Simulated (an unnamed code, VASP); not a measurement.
# One calculation of Si, two programs

Contents of INCAR:

```
PREC = Accurate
ENCUT = 520
EDIFF = 1E-6
ISMEAR = 0
SIGMA = 0.03
LREAL = False
LASPH = True
NELM = 60
ALGO = Normal
ISIF = 2
LWAVE = False
LCHARG = False
GGA = PE
NBANDS = 26
```

Contents of KPOINTS:

```
regular mesh
0
Gamma
  10 10 6
```

File POSCAR:

```
Si
1.0
    6.9566440635     -1.9335216858     -0.0049619774
    6.9566440635      1.9335216858     -0.0049619774
   -0.7559566346      0.0000000000      6.3198892699
Si
8
Direct
    0.0588734507      0.0510470638      0.8707018534
    0.9502810380      0.9391503019      0.1325490981
    0.5609954433      0.5565229942      0.6589326173
    0.4339328844      0.4449049998      0.3356343908
    0.2060740962      0.2190748862      0.0514089226
    0.7862333909      0.7914186698      0.9451795141
    0.7302919939      0.7234071038      0.5794739448
    0.2733177026      0.2744739805      0.4261196589
```

Input for the unnamed code:

```yaml
crystal:
  lattice:
    - [6.9566440635, -1.9335216858, -0.0049619774]
    - [6.9566440635, 1.9335216858, -0.0049619774]
    - [-0.7559566346, 0.0, 6.3198892699]
  atoms:
    - { symbol: Si, position: [0.0588734507, 0.0510470638, 0.8707018534] }
    - { symbol: Si, position: [0.950281038, 0.9391503019, 0.1325490981] }
    - { symbol: Si, position: [0.5609954433, 0.5565229942, 0.6589326173] }
    - { symbol: Si, position: [0.4339328844, 0.4449049998, 0.3356343908] }
    - { symbol: Si, position: [0.2060740962, 0.2190748862, 0.0514089226] }
    - { symbol: Si, position: [0.7862333909, 0.7914186698, 0.9451795141] }
    - { symbol: Si, position: [0.7302919939, 0.7234071038, 0.5794739448] }
    - { symbol: Si, position: [0.2733177026, 0.2744739805, 0.4261196589] }
basis:
  ecutwfc: 420
kpoints:
  mp_grid: { grid: [10, 10, 6] }
hamiltonian:
  xc: pbe
scf:
  occupations: { method: gaussian, width: 0.03 }
output:
  forces: true
  stress: true
  eigenvalues: true
```

Change from the starting cell: all atoms moved at random (sigma 0.03 Å a component).

Alike in both runs: task single point; functional PBE; k mesh 10 × 10 × 6; occupations gaussian, width 0.03 eV; no spin polarisation.

|  | VASP | unnamed code |
| --- | --- | --- |
| version | VASP 6.6.1 | unnamed code |
| potentials or method | VASP PAW PBE potentials, release 64 (Si) | scalar-relativistic, plane waves, PAW |
| plane-wave cutoff (eV) | 520 | 420 |
| valence electrons in the cell | 32 | 32 |

```tsv
	VASP	unnamed code	unnamed code less VASP
gap on the k mesh at the Fermi level (eV)	none	none	-
pressure (GPa)	0.1	0.1	+0.07
traceless stress, the component that is largest in VASP (GPa)	2.37	2.38	+0.011
rms of the force components (eV/Å)	0.608	0.609	+0.0009
```

Atom by atom the forces differ by 0.002 eV/Å (rms over components). A gap of «none» marks a metal or a gap that the smearing closes.

Time and hardware:

- unnamed code: 65 s of wall time on 2 threads of an Intel Xeon at 2.7 GHz, started by `dft run input.yaml --threads 2 --pin off --max-ram 5120MiB --backend cpu --events-out ev --progress --plain --runs-dir out`.

Each run was timed once on a host shared with other jobs, which can slow it. A time includes anything else that the run computed. The unnamed code was a development build. These times show the scale of the cost.
